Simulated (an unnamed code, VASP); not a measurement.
**Ir: VASP beside the unnamed code**

```
Ir
1.0
    -2.42853    2.42853    1.37410
     2.42853   -2.42853    1.37410
     2.42853    2.42853   -1.37410
Ir
2
Direct
  0.00000 0.00000 0.00000
  0.75000 0.25000 0.50000
```

Alike in both runs: task relaxation of cell and atoms; functional PBE; k mesh 22 × 22 × 22; occupations gaussian, width 0.1 eV; no spin polarisation.

```csv
,VASP,unnamed code
version,VASP 6.6.1,unnamed code
potentials or method,"VASP PAW PBE potentials, release 64 (Ir)","scalar-relativistic, plane waves, PAW"
plane-wave cutoff (eV),600,420
valence electrons in the cell,18,34
```

```tsv
	VASP	unnamed code	unnamed code less VASP
gap on the k mesh at the Fermi level, each at its own relaxed structure (eV)	none	none	-
relaxed volume (Å³/atom)	16.23	16.21	-0.019
relaxed length of the cell vector where the two differ most in proportion (Å)	3.699	3.698	-0.0015
```

A gap of «none» marks a metal or a gap that the smearing closes. VASP's potentials hold 18 valence electrons a cell and the unnamed code's 34, so a difference there can come from the potentials and not from the codes.

Spin-orbit coupling is off throughout.
